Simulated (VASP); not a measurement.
Set up this calculation in VASP 6.6.1, as the native input.

```
Task                               : single point
Functional                         : HSE06
Potentials or basis                : VASP PAW PBE potentials, release 64 (V_sv)
Cutoff                             : 400 eV
k mesh                             : 7 × 7 × 7
Occupations                        : fermi-dirac, width 0.1 eV
Spin                               : no spin polarisation
Dipole correction                  : no
Grid for exact exchange (PRECFOCK) : Normal
Further INCAR settings             : ALGO = Normal; EDIFF = 1e-06; NBANDS = 12
Share of exact exchange            : 0.25
Screening parameter                : 0.2079 1/Å
```

The system is V.

```xyz
1
Lattice="2.4469 0.0000 0.0000 0.0000 2.4469 0.0000 0.0000 0.0000 2.4469" Properties=species:S:1:pos:R:3 pbc="T T T"
V     0.0000    0.0000    0.0000
```

This isn't the form of V at room conditions, which is bcc.

These files were run (other wordings do the same):

POSCAR

```
V
1.0
    2.4469372440      0.0000000000      0.0000000000
    0.0000000000      2.4469372440      0.0000000000
    0.0000000000      0.0000000000      2.4469372440
V
1
Direct
    0.0000000000      0.0000000000      0.0000000000
```

INCAR.step1

```
PREC = Accurate
ENCUT = 400
EDIFF = 1E-5
ISMEAR = -1
SIGMA = 0.1
LREAL = F
LASPH = T
NELM = 120
ALGO = Normal
ISIF = 2
LWAVE = T
NBANDS = 12
GGA = PE
GGA_COMPAT = F
```

INCAR.step2

```
PREC = Accurate
ENCUT = 400
EDIFF = 1E-6
ISMEAR = -1
SIGMA = 0.1
LREAL = F
LASPH = T
NELM = 120
ALGO = Normal
ISIF = 2
LWAVE = F
LCHARG = T
GGA = PE
LHFCALC = T
HFSCREEN = 0.2079
PRECFOCK = Normal
LELF = T
LVHAR = T
NBANDS = 12
ISTART = 1
GGA_COMPAT = F
```

KPOINTS

```
Automatic mesh
0
Gamma
  7 7 7
```

Potentials or basis: VASP PAW PBE potentials, release 64 (V_sv).

Run with:

```console
$ cat potpaw_PBE.64/V_sv/POTCAR > POTCAR
$ cp INCAR.step1 INCAR
$ mpirun -np 1 vasp_std > vasp.out
$ cp INCAR.step2 INCAR
$ mpirun -np 1 vasp_std > vasp.out
```

It gave:

```json
{
 "Pressure": "-6.4 GPa",
 "Band gap on the k mesh": "zero (an odd number of electrons rules out a gap without spin polarisation)"
}
```

Caveat: the k points lie up to 0.37 Å⁻¹ apart, too coarse for converged energies and pressures of a metal; the PAW data sets were made with another functional, which shifts forces and pressure a little.

Run time: 5.6 min on 1 thread of Intel Xeon 8481C (shared host), peak memory 0.22 GiB.
